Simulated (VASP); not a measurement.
# CdTeH in VASP: further runs

CdTeH is run at these levels: PBE; tasks: single point.

All numbers are computed with VASP 6.6.1; they aren't measurements. Logs are shortened: lines on timing, memory, paths and dates and some standing lists are left out, and cuts for length are marked.

**1. The cell of the first run**

The cell holds a slab with vacuum, 6 atoms: a = 4.679 Å, b = 4.679 Å, c = 22.581 Å, α = 90.00°, β = 90.00°, γ = 120.00°.

**2. Single point, PBE**

INCAR

```
SYSTEM = CdTeH
  PREC = Accurate
  ENCUT = 400
  EDIFF = 1E-6
  ISMEAR = 0
  SIGMA = 0.05
  LREAL = .FALSE.
  LASPH = .TRUE.
  NELM = 120
  ALGO = Normal
  ISIF = 2
  LWAVE = .FALSE.
  LCHARG = .TRUE.
  LDIPOL = .TRUE.
  IDIPOL = 3
  DIPOL = 0.5 0.5 0.337
  GGA = PE
  LELF = .TRUE.
  LVHAR = .TRUE.
  LVACPOTAV = .TRUE.
  NBANDS = 28
  GGA_COMPAT = .FALSE.
  NELMDL = -8
```

KPOINTS

```
regular mesh
0
G
  6 6 1
  0 0 0
```

POSCAR

```
CdTeH
1.0
    4.6794578624      0.0000000000      0.0000000000
   -2.3397289312      4.0525293848      0.0000000000
    0.0000000000      0.0000000000     22.5807281007
Te Cd H
2 2 2
Direct
    0.0000000000      0.0000000000      0.1771422065
    0.3333333333      0.6666666667      0.3590151309
    0.3333333333      0.6666666667      0.2194433374
    0.6666666667      0.3333333333      0.3800022773
    0.5744403150      0.4255596850      0.4424449051
    0.7588930183      0.2411069817      0.4424449051
```

Potentials or basis: VASP PAW PBE potentials, release 64 (Te, Cd, H).

On the command line:

```console
> cat potpaw_PBE.64/Te/POTCAR potpaw_PBE.64/Cd/POTCAR potpaw_PBE.64/H/POTCAR > POTCAR
> mpirun -np 1 vasp_std > vasp.out
```

OUTCAR:

```text
SYSTEM = CdTeH
   PREC = Accurate
   ENCUT = 400
   EDIFF = 1E-6
   ISMEAR = 0
   LREAL = .FALSE.
   LASPH = .TRUE.
   NELM = 120
   ISIF = 2
   GGA = PE
   NELMDL = -8

 ion  position               nearest neighbor table
   1  0.000  0.000  0.177-   3 2.87   3 2.87   3 2.87
   2  0.333  0.667  0.359-   4 2.74   4 2.74   4 2.74   3 3.15
   3  0.333  0.667  0.219-   1 2.87   1 2.87   1 2.87   2 3.15
   4  0.667  0.333  0.380-   6 1.60   5 1.60   2 2.74   2 2.74   2 2.74
   5  0.574  0.426  0.442-   4 1.60
   6  0.759  0.241  0.442-   4 1.60

  LATTYP: Found a hexagonal cell.
 ALAT       =     4.6794578624
 C/A-ratio  =     4.8255008945

  Lattice vectors:

 A1 = (   4.6794578624,   0.0000000000,   0.0000000000)
 A2 = (  -2.3397289312,   4.0525293848,   0.0000000000)
 A3 = (   0.0000000000,   0.0000000000,  22.5807281007)

Analysis of symmetry for initial positions (statically):
=====================================================================
 Subroutine PRICEL returns:
 Original cell was already a primitive cell.

 Routine SETGRP: Setting up the symmetry group for a
 hexagonal supercell.

 Subroutine GETGRP returns: Found  2 space group operations
 (whereof  2 operations were pure point group operations)
 out of a pool of 24 trial point group operations.

The static configuration has the point symmetry C_1h.

Analysis of symmetry for dynamics (positions and initial velocities):
=====================================================================
 Subroutine PRICEL returns:
 Original cell was already a primitive cell.

 Routine SETGRP: Setting up the symmetry group for a
 hexagonal supercell.

 Subroutine GETGRP returns: Found  2 space group operations
 (whereof  2 operations were pure point group operations)
 out of a pool of 24 trial point group operations.

The dynamic configuration has the point symmetry C_1h.

 Subroutine INISYM returns: Found  2 space group operations
 (whereof  2 operations are pure point group operations),
 and found     1 'primitive' translations

----------------------------------------------------------------------------------------

                                     Primitive cell

  volume of cell :     428.2128

  direct lattice vectors                    reciprocal lattice vectors
     4.679457862  0.000000000  0.000000000     0.213699969  0.123379735  0.000000000
    -2.339728931  4.052529385  0.000000000     0.000000000  0.246759469  0.000000000
     0.000000000  0.000000000 22.580728101     0.000000000  0.000000000  0.044285552

  length of vectors
     4.679457862  4.679457862 22.580728101     0.246759469  0.246759469  0.044285552

  position of ions in fractional coordinates (direct lattice)
     0.000000000  0.000000000  0.177142207
     0.333333333  0.666666667  0.359015131
     0.333333333  0.666666667  0.219443337
     0.666666667  0.333333333  0.380002277
     0.574440315  0.425559685  0.442444905
     0.758893018  0.241106982  0.442444905

  ion indices of the primitive-cell ions
   primitive index   ion index
                 1           1
                 2           2
                 3           3
                 4           4
                 5           5
                 6           6

----------------------------------------------------------------------------------------

 KPOINTS: regular mesh

Automatic generation of k-mesh.
 Grid dimensions read from file:
 generate k-points for:    6    6    1

 Generating k-lattice:

  Cartesian coordinates                     Fractional coordinates (reciprocal lattice)
     0.035616661  0.020563289  0.000000000     0.166666667  0.000000000  0.000000000
     0.000000000  0.041126578  0.000000000     0.000000000  0.166666667  0.000000000
     0.000000000  0.000000000  0.044285552     0.000000000  0.000000000  1.000000000

  Length of vectors
     0.041126578  0.041126578  0.044285552

  Shift w.r.t. Gamma in fractional coordinates (k-lattice)
     0.000000000  0.000000000  0.000000000

 Subroutine IBZKPT returns following result:
 ===========================================

 Found     13 irreducible k-points:

 Following reciprocal coordinates:
            Coordinates               Weight
  0.000000  0.000000  0.000000      1.000000
  0.166667  0.000000  0.000000      4.000000
 -0.166667  0.166667  0.000000      2.000000
  0.333333  0.000000  0.000000      4.000000
 -0.333333  0.333333  0.000000      2.000000
  0.500000  0.000000  0.000000      2.000000
  0.500000  0.500000  0.000000      1.000000
  0.166667  0.166667  0.000000      2.000000
 -0.166667  0.333333  0.000000      4.000000
  0.333333  0.166667  0.000000      4.000000
 -0.166667  0.500000  0.000000      4.000000
  0.500000  0.333333  0.000000      4.000000
  0.333333  0.333333  0.000000      2.000000
   k-points           NKPTS =     13   k-points in BZ     NKDIM =     13   number of bands    NBANDS=     28
   number of dos      NEDOS =    301   number of ions     NIONS =      6
   total plane-waves  NPLWV = 153600
   dimension x,y,z NGX =    32 NGY =   32 NGZ =  150
   dimension x,y,z NGXF=    64 NGYF=   64 NGZF=  300
   ions per type =               2   2   2
   NGX,Y,Z   is equivalent  to a cutoff of  11.37, 11.37, 11.04 a.u.
   NGXF,Y,Z  is equivalent  to a cutoff of  22.74, 22.74, 22.09 a.u.
 SYSTEM =  CdTeH
   PREC   = accura    normal or accurate (medium, high low for compatibility)
   ISTART =      0    job   : 0-new  1-cont  2-samecut
   ICHARG =      2    charge: 1-file 2-atom 10-const
   ISPIN  =      1    spin polarized calculation?
   LNONCOLLINEAR =      F non collinear calculations
   LSORBIT =      F    spin-orbit coupling
   LASPH  =      T    aspherical Exc in radial PAW
   ENCUT  =  400.0 eV  29.40 Ry    5.42 a.u.   7.63  7.63 36.82*2*pi/ulx,y,z
   NELM   =    120;   NELMIN=  2; NELMDL= -8     # of ELM steps
   EDIFF  = 0.1E-05   stopping-criterion for ELM
   LREAL  =      F    real-space projection
   EDIFFG = 0.1E-04   stopping-criterion for IOM
   NSW    =      0    number of steps for IOM
   IBRION =     -1    ionic relax: 0-MD 1-quasi-New 2-CG
   NFREE  =      0    steps in history (QN), initial steepest desc. (CG)
   ISIF   =      2    stress and relaxation
   ISYM   =      2    0-nonsym 1-usesym 2-fastsym
   POTIM  = 0.5000    time-step for ionic-motion
   TEBEG  =    0.0;   TEEND  =   0.0 temperature during run
   PSTRESS=    0.0 pullay stress
   NELECT =      38.0000    total number of electrons
   NUPDOWN=      -1.0000    fix difference up-down
   EMIN   =  10.00;   EMAX   =-10.00  energy-range for DOS
   EFERMI =   0.00;   METHOD = LEGACY
   ISMEAR =     0;   SIGMA  =   0.05  broadening in eV -4-tet -1-fermi 0-gaus
   EFERMI_NEDOS =   21; number of points for ismear=-14 and -15
   IALGO  =     38    algorithm
   IMIX   =      4    mixing-type and parameters
     AMIX     =   0.40;   BMIX     =  1.00
     AMIX_MAG =   1.60;   BMIX_MAG =  1.00
  volume/ion in A,a.u.               =      71.37       481.62
  Fermi-wavevector in a.u.,A,eV,Ry     =   0.730213  1.379902  7.254774  0.533211
  Thomas-Fermi vector in A             =   1.822127
   LORBIT       =      0    0 simple, 1 ext, 2 COOP (PROOUT), +10 PAW based schemes
   GGA     = PE    functional components
   LHFCALC =     F    Hartree Fock is set to
   AEXX    =    0.0000 exact exchange contribution
   IVDW    =     0    specifies the selected vdW correction
   LEPSILON=     F    determine dielectric tensor
   LRPA    =     F    only Hartree local field effects (RPA)
 non-spin polarized calculation
 Gauss-broadening in eV      SIGMA  =   0.05
  energy-cutoff  :      400.00
  volume of cell :      428.21
 maximum number of plane-waves:      7831
 NGX is ok and might be reduce to    32
   NGX = 15   NGY = 15   NGZ = 73

 number of electron      38.0000019 magnetization

 dipolmoment           0.000000      0.000000     -0.215530 electrons x Angstroem

 Free energy of the ion-electron system (eV)
  ---------------------------------------------------
  ext. energy  EPLUGINS =         0.00000000
  ---------------------------------------------------
  free energy    TOTEN  =       -12.24674706 eV

  energy without entropy =      -12.24418485  energy(sigma->0) =      -12.24546596

 E-fermi :  -2.1588     XC(G=0):  -3.4933

 val. band max:       -2.2524189299   @ k =   0.5000   0.5000   0.0000
 cond. band min:      -2.1402193154   @ k =   0.0000   0.0000   0.0000
 fundamental gap:      0.1121996145
 Fermi energy:        -2.1587823366

 k-point     1 :       0.0000    0.0000    0.0000
  band No.  band energies     occupation
      1     -14.4216      2.00000
      2     -13.0803      2.00000
      3     -12.8202      2.00000
      4     -12.3324      2.00000
      5     -12.3252      2.00000
      6     -12.2959      2.00000
[... 20 lines left out ...]
     27       2.9692      0.00000
     28       3.0548      0.00000

 k-point     2 :       0.1667    0.0000    0.0000
  band No.  band energies     occupation
      1     -14.3510      2.00000
      2     -13.0799      2.00000
      3     -12.8243      2.00000
      4     -12.3210      2.00000
      5     -12.2517      2.00000
      6     -12.1991      2.00000
[... 20 lines left out ...]
     27       2.9336      0.00000
     28       3.2358      0.00000

 k-point     3 :      -0.1667    0.1667    0.0000
  band No.  band energies     occupation
      1     -14.3470      2.00000
      2     -13.0663      2.00000
      3     -12.8295      2.00000
      4     -12.3025      2.00000
      5     -12.2623      2.00000
      6     -12.2311      2.00000
[... 275 lines left out ...]
      3     -12.8480      2.00000
      4     -12.2127      2.00000
      5     -12.1141      2.00000
      6     -12.0876      2.00000
[... 20 lines left out ...]
     27       3.4516      0.00000
     28       3.9474      0.00000

 k-point    13 :       0.3333    0.3333    0.0000
  band No.  band energies     occupation
      1     -14.1189      2.00000
      2     -13.0638      2.00000
      3     -12.8461      2.00000
      4     -12.2096      2.00000
      5     -12.1287      2.00000
      6     -12.0631      2.00000
[... 20 lines left out ...]
     27       3.8652      0.00000
     28       3.9306      0.00000

------------------------ aborting loop because EDIFF is reached ----------------------------------------

  FORCE on cell =-STRESS in cart. coord.  units (eV):
  Direction    XX          YY          ZZ          XY          YZ          ZX
  --------------------------------------------------------------------------------------
  -------------------------------------------------------------------------------------
  Total        0.9310172      1.5937178      5.9307919      0.5739156      0.3257724     -0.5642547
  in kB        3.4834423      5.9629663     22.1903224      2.1473308      1.2188921     -2.1111841
  external PRESSURE =      10.5455770 kB  Pullay stress =       0.0000000 kB

 VOLUME and BASIS-vectors are now :
 -----------------------------------------------------------------------------
  energy-cutoff  :      400.00
  volume of cell :      428.21
      direct lattice vectors                 reciprocal lattice vectors
     4.679457862  0.000000000  0.000000000     0.213699969  0.123379735  0.000000000
    -2.339728931  4.052529385  0.000000000     0.000000000  0.246759469  0.000000000
     0.000000000  0.000000000 22.580728101     0.000000000  0.000000000  0.044285552

 POSITION                                       TOTAL-FORCE (eV/Angst)
 -----------------------------------------------------------------------------------
      0.00000      0.00000      4.00000         0.024693     -0.014257      0.369597
     -0.00000      2.70169      8.10682         0.221265     -0.127747     -1.275743
     -0.00000      2.70169      4.95519        -0.003072      0.001774     -0.289403
      2.33973      1.35084      8.58073         0.010411     -0.006011     -3.279154
      1.69237      1.72459      9.99073        -0.313174      0.180811      2.249900
      2.98708      0.97709      9.99073         0.059877     -0.034570      2.224802
 -----------------------------------------------------------------------------------
    total drift:                                0.000006     -0.000003      0.000961

  FREE ENERGIE OF THE ION-ELECTRON SYSTEM (eV)
  ---------------------------------------------------
  free  energy   TOTEN  =       -12.2467470610 eV

  energy  without entropy=      -12.2441848491  energy(sigma->0) =      -12.24546596

 vacuum level on the upper side and lower side of the slab         1.557         3.615
```

Wall time 3 min (1 thread of Intel Xeon 8481C, shared host); peak memory 0.45 GiB.

Results:

```
Free energy            : -12.2467 eV
Largest force          : 3.279 eV/Å
Band gap on the k mesh : zero (bands 19 and 20 overlap by 0.13 eV)
```

Forces in eV/Å, atoms in the order of the input:
```
Te   0.025 -0.014  0.370
Te   0.221 -0.128 -1.276
Cd  -0.003  0.002 -0.289
Cd   0.010 -0.006 -3.279
H   -0.313  0.181  2.250
H    0.060 -0.035  2.225
```

Levels at points of the mesh, in eV from the Fermi level:
```
           k point  band 15  band 16  band 17  band 18  band 19  band 20  band 21  band 22  band 23  band 24
(0.00, 0.00, 0.00)    -2.40    -1.81    -0.69     0.02     0.04     0.53     0.67     1.70     3.24     3.41
(0.50, 0.00, 0.00)    -3.40    -3.28    -2.02    -0.85    -0.53     0.51     1.72     2.56     3.57     4.65
(0.50, 0.50, 0.00)    -3.37    -2.93    -2.28    -0.84    -0.59    -0.09     2.08     2.82     3.75     5.07
```

Caveat: spin-orbit coupling is left out, which moves the levels of the heavy elements.

**3. Single point, PBE**

INCAR

```
SYSTEM = CdTeH
  PREC = Accurate
  ENCUT = 400
  EDIFF = 1E-6
  ISMEAR = 0
  SIGMA = 0.05
  LREAL = .False.
  LASPH = .True.
  NELM = 120
  ALGO = Normal
  ISIF = 2
  LWAVE = .False.
  LCHARG = .False.
  LDIPOL = .True.
  IDIPOL = 3
  DIPOL = 0.5 0.5 0.337
  GGA = PE
  NBANDS = 28
  GGA_COMPAT = .False.
  NELMDL = -8
```

KPOINTS

```
Automatic mesh
0
Gamma
  6 6 1
  0 0 0
```

Changes to POSCAR since step 2:

```diff
@@ -12,3 +12,3 @@
     0.6666666667      0.3333333333      0.3800022773
-    0.5744403150      0.4255596850      0.4424449051
-    0.7588930183      0.2411069817      0.4424449051
+    0.6265682529      0.3734317471      0.4424449051
+    0.7067650804      0.2932349196      0.4424449051
```

Potentials or basis: VASP PAW PBE potentials, release 64 (Te, Cd, H).

On the command line:

```console
> cat potpaw_PBE.64/Te/POTCAR potpaw_PBE.64/Cd/POTCAR potpaw_PBE.64/H/POTCAR > POTCAR
> mpirun -np 1 vasp_std > vasp.out
```

Run time: 5.3 min. Hardware: 1 thread of Intel Xeon 8481C, shared host; peak memory 0.44 GiB.

The run converged. Its results:

* Free energy: -11.4632 eV
* Largest force: 13.124 eV/Å
* Band gap on the k mesh: zero (filled and empty bands touch)

Forces in eV/Å, atoms in the order of the input:
```
Te    0.002  -0.001   0.466
Te    0.074  -0.043  -0.779
Cd    0.001  -0.001  -0.523
Cd   -0.035   0.020 -13.124
H    -6.380   3.683   6.981
H     6.338  -3.659   6.979
```

Levels at points of the mesh, in eV from the Fermi level:
| k point | band 16 | band 17 | band 18 | band 19 | band 20 | band 21 | band 22 | band 23 |
| --- | --- | --- | --- | --- | --- | --- | --- | --- |
| (0.00, 0.00, 0.00) | -2.44 | -1.12 | -0.27 | 0.00 | 0.00 | 1.18 | 1.57 | 1.90 |
| (0.50, 0.00, 0.00) | -3.65 | -2.52 | -0.88 | -0.66 | 0.50 | 2.03 | 2.76 | 3.27 |
| (0.50, 0.50, 0.00) | -3.57 | -2.56 | -0.88 | -0.66 | 0.35 | 1.93 | 2.71 | 3.29 |

Caveat: spin-orbit coupling is left out, which moves the levels of the heavy elements.

**4. Single point, PBE**

INCAR

```
SYSTEM = CdTeH
PREC = Accurate ; ENCUT = 400
EDIFF = 1E-6 ; ISMEAR = 0
SIGMA = 0.05 ; LREAL = .False.
LASPH = .True. ; NELM = 120
ALGO = Normal ; ISIF = 2
LWAVE = .False. ; LCHARG = .False.
LDIPOL = .True. ; IDIPOL = 3
DIPOL = 0.5 0.5 0.337 ; GGA = PE
NBANDS = 28 ; GGA_COMPAT = .False.
NELMDL = -8
```

KPOINTS

```
regular mesh
0
Gamma
  6 6 1
  0 0 0
```

Changes to POSCAR since step 3:

```diff
@@ -12,3 +12,3 @@
     0.6666666667      0.3333333333      0.3800022773
-    0.6265682529      0.3734317471      0.4424449051
-    0.7067650804      0.2932349196      0.4424449051
+    0.5938109334      0.4061890666      0.4424449051
+    0.7395224000      0.2604776000      0.4424449051
```

Potentials or basis: VASP PAW PBE potentials, release 64 (Te, Cd, H).

On the command line:

```console
> cat potpaw_PBE.64/Te/POTCAR potpaw_PBE.64/Cd/POTCAR potpaw_PBE.64/H/POTCAR > POTCAR
> mpirun -np 1 vasp_std > vasp.out
```

OUTCAR:

```text
SYSTEM = CdTeH
   PREC = Accurate
   ENCUT = 400
   EDIFF = 1E-6
   ISMEAR = 0
   LREAL = .False.
   LASPH = .True.
   NELM = 120
   ISIF = 2
   GGA = PE
   NELMDL = -8

 ion  position               nearest neighbor table
   1  0.000  0.000  0.177-   3 2.87   3 2.87   3 2.87
   2  0.333  0.667  0.359-   4 2.74   4 2.74   4 2.74   3 3.15
   3  0.333  0.667  0.219-   1 2.87   1 2.87   1 2.87   2 3.15
   4  0.667  0.333  0.380-   6 1.53   5 1.53   2 2.74   2 2.74   2 2.74
   5  0.594  0.406  0.442-   4 1.53
   6  0.740  0.260  0.442-   4 1.53

[... 601 lines left out ...]
  Total        0.6738399      1.2703875     10.5873830      0.5166254      0.2101133     -0.3639270
  in kB        2.5212019      4.7532115     39.6131656      1.9329770      0.7861482     -1.3616492
  external PRESSURE =      15.6291930 kB  Pullay stress =       0.0000000 kB

 VOLUME and BASIS-vectors are now :
 -----------------------------------------------------------------------------
  energy-cutoff  :      400.00
  volume of cell :      428.21
      direct lattice vectors                 reciprocal lattice vectors
     4.679457862  0.000000000  0.000000000     0.213699969  0.123379735  0.000000000
    -2.339728931  4.052529385  0.000000000     0.000000000  0.246759469  0.000000000
     0.000000000  0.000000000 22.580728101     0.000000000  0.000000000  0.044285552

 POSITION                                       TOTAL-FORCE (eV/Angst)
 -----------------------------------------------------------------------------------
      0.00000      0.00000      4.00000         0.016636     -0.009605      0.427461
     -0.00000      2.70169      8.10682         0.169941     -0.098115     -1.092654
     -0.00000      2.70169      4.95519        -0.004351      0.002512     -0.417845
      2.33973      1.35084      8.58073        -0.023938      0.013821     -6.614539
      1.82834      1.64609      9.99073        -0.042431      0.024497      3.875144
      2.85112      1.05559      9.99073        -0.115857      0.066890      3.822433
 -----------------------------------------------------------------------------------
    total drift:                               -0.000011      0.000007      0.000879

  FREE ENERGIE OF THE ION-ELECTRON SYSTEM (eV)
  ---------------------------------------------------
  free  energy   TOTEN  =       -12.2155621720 eV

  energy  without entropy=      -12.2132918515  energy(sigma->0) =      -12.21442701

 vacuum level on the upper side and lower side of the slab         0.963         3.888
```

It took 4.5 min on 1 thread of Intel Xeon 8481C, shared host; peak memory 0.43 GiB.

What came out:

| Quantity | Value |
| --- | --- |
| Free energy | -12.2156 eV |
| Largest force | 6.615 eV/Å |
| Band gap on the k mesh | zero (bands 19 and 20 overlap by 0.08 eV) |

Forces on the atoms (eV/Å):
```
Te   0.017 -0.010  0.427
Te   0.170 -0.098 -1.093
Cd  -0.004  0.003 -0.418
Cd  -0.024  0.014 -6.615
H   -0.042  0.024  3.875
H   -0.116  0.067  3.822
```

Caveat: spin-orbit coupling is left out, which moves the levels of the heavy elements.

**5. The runs side by side**

| cell | gap on the mesh (eV) | largest force (eV/Å) |
| --- | --- | --- |
| as given, atomic positions A | none | 3.28 |
| as given, atomic positions B | none | 13.12 |
| as given, atomic positions C | none | 6.61 |

Alike in all rows: task single point; level PBE; potentials or basis VASP PAW PBE potentials, release 64 (Te, Cd, H); no spin polarisation; k mesh 6 × 6 × 1; cutoff (eV) 400; smearing gaussian 0.05 eV.

Caveats: spin-orbit coupling is left out, which moves the levels of the heavy elements.

Absolute energies hang on the potentials; compare differences alone.

The gap in the log of VASP goes by the Fermi energy; the results here count the filled bands.